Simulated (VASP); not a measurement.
The system is CoO.

```
CELL_PARAMETERS angstrom
2.63144 0.00000 0.00000
0.00000 2.63144 0.00000
0.00000 0.00000 2.63144
ATOMIC_POSITIONS crystal
Co 0.00000 0.00000 0.00000
O 0.50000 0.50000 0.50000
```

* Program: VASP 6.6.1
* Task: relaxation of cell and atoms
* Functional: r2SCAN
* Potentials or basis: VASP PAW PBE potentials, release 64 (Co_sv, O)
* Cutoff: 660 eV
* k mesh: 10 × 10 × 10
* Occupations: gaussian, width 0.02 eV
* Spin: no spin polarisation
* Hubbard terms: Co d U = 3.32 eV

At the start: pressure -23.8 GPa; volume 9.11 Å³/atom.

Question: Where does the relaxation end?

Answer: Over 6 steps the energy falls by 86.4 meV/atom and the volume is 8.07 Å³/atom (-11.4 %); space group Pm-3m (No. 221, to 0.1 Å) before and after.

The path:
| step | energy change (eV) | largest force (eV/Å) | pressure (GPa) | volume (Å³) |
| --- | --- | --- | --- | --- |
| 1 | 0.0000 | 0.0000 | -23.82 | 18.22 |
| 2 | -0.0793 | 0.0000 | 25.38 | 14.88 |
| 3 | -0.1728 | 0.0000 | -0.23 | 16.16 |
| 4 | -0.1728 | 0.0000 | 0.40 | 16.12 |
| 5 | -0.1728 | 0.0000 | -0.28 | 16.17 |
| 6 | -0.1728 | 0.0000 | 0.10 | 16.15 |

Final structure:
```cif
data_structure
_symmetry_space_group_name_H-M 'P 1'
_symmetry_Int_Tables_number 1
_cell_length_a 2.5274
_cell_length_b 2.5274
_cell_length_c 2.5274
_cell_angle_alpha 90.000
_cell_angle_beta 90.000
_cell_angle_gamma 90.000
_cell_volume 16.15
loop_
_atom_site_label
_atom_site_type_symbol
_atom_site_fract_x
_atom_site_fract_y
_atom_site_fract_z
_atom_site_occupancy
Co1 Co 0.00000 0.00000 0.00000 1
O1 O 0.50000 0.50000 0.50000 1
```

Caveat: the PAW data sets were made with another functional, which shifts forces and pressure a little; an odd number of electrons without spin polarisation forces a metal; a magnetic or distorted state may lie lower; the run has no spin polarisation; U without spin polarisation on a metal has little footing.

The r2SCAN+U cell relaxation behind this (2 atoms in its input) needed 2.6 min (wall time) on one MPI rank of Intel Xeon 6975P-C (Granite Rapids). Launch command: `mpirun -np 1 vasp_std > vasp.out`. The host was shared, so the time is rough.
